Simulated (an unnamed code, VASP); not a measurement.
## Two plane-wave programs on CuPt6

```
CELL_PARAMETERS angstrom
-3.31597 3.31597 3.31597
3.31597 -3.31597 3.31597
3.31597 3.31597 -3.31597
ATOMIC_POSITIONS crystal
Cu 0.00000 0.00000 0.00000
Pt 0.00000 0.29155 0.29155
Pt 0.00000 0.70845 0.70845
Pt 0.29155 0.00000 0.29155
Pt 0.70845 0.00000 0.70845
Pt 0.29155 0.29155 0.00000
Pt 0.70845 0.70845 0.00000
```

Change from the starting cell: species swapped into the RuF6 type (Im-3m, No. 229).

Alike in both runs: task relaxation of cell and atoms; functional PBE; k mesh 4 × 4 × 4; occupations gaussian, width 0.1 eV; no spin polarisation.

```csv
,VASP,unnamed code
version,VASP 6.6.1,unnamed code
potentials or method,"VASP PAW PBE potentials, release 64 (Cu, Pt), cutoff 600 eV","scalar-relativistic, plane waves, PAW"
valence electrons in the cell,71,127
```

```tsv
	VASP	unnamed code	unnamed code less VASP
gap on the k mesh at the Fermi level, each at its own relaxed structure (eV)	none	none	-
relaxed volume (Å³/atom)	23.77	23.81	+0.042
relaxed length of the cell vector where the two differ most in proportion (Å)	6.001	6.005	+0.0035
```

A gap of «none» marks a metal or a gap that the smearing closes. VASP's potentials hold 71 valence electrons a cell and the unnamed code's 127, so a difference there can come from the potentials and not from the codes.

Spin-orbit coupling is off throughout.

Run times:

|  | VASP | unnamed code |
| --- | --- | --- |
| wall time | not given | 15 s |
| run on | 1 core | 1 thread |
| processor | AMD EPYC 7R43 (Zen 3) | AMD EPYC 9R45 (Zen 5) |
| launch command | `mpirun -np 1 vasp_std > vasp.out` | `dft run input.yaml --threads 1 --pin off --max-ram 2560MiB --backend cpu --events-out ev --progress --plain --runs-dir out` |

Each time is that of a single run on a host shared with other jobs, which can slow it. The unnamed code's time covers its whole relaxation, of 6 steps. The unnamed code was a development build. These times show the scale of the cost.
